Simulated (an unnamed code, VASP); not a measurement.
# One calculation of Ga, two programs

```
Ga
1.0
     1.37256   -3.97434   -0.01600
     1.37256    3.97434   -0.01600
    -0.15528    0.00000    3.29545
Ga
2
Direct
  0.86625 0.13375 0.25000
  0.13375 0.86625 0.75000
```

Alike in both runs: functional PBEsol; k mesh 16 × 16 × 12; occupations fermi-dirac, width 0.15 eV; no spin polarisation.

The unnamed code relaxed the structure, and its values are those at the end. VASP's run is a single point on that final structure, the one shown.

|  | VASP | unnamed code |
| --- | --- | --- |
| version | VASP 6.6.1 | unnamed code |
| potentials or method | VASP PAW PBE potentials, release 64 (Ga_d) | scalar-relativistic, plane waves, PAW |
| plane-wave cutoff (eV) | 500 | 420 |
| valence electrons in the cell | 26 | 26 |

The unnamed code gave:

```
gap on the k mesh at the Fermi level (eV) : none
pressure (GPa)                            : 0.0
```

Task: Which values does VASP return?

Result: gap on the k mesh at the Fermi level (eV): none; pressure (GPa): -0.1.

VASP's potentials were made for PBE, not for PBEsol. A gap of «none» marks a metal or a gap that the smearing closes.

How long it took:

|  | unnamed code | VASP |
| --- | --- | --- |
| wall time | 35 s | not given |
| run on | 4 threads | 1 core |
| processor | Intel Xeon 6975P-C (Granite Rapids) | virtual AMD Turin |
| launch command | `dft run input.yaml --threads 4 --pin off --max-ram 10240MiB --backend cpu --events-out ev --progress --plain --runs-dir out` | `mpirun -np 1 vasp_std > vasp.out` |

Each run was timed once on a shared host, so it is rough. The unnamed code's time covers its whole relaxation, of 7 steps. The unnamed code was a development build. These times show the scale of the cost.
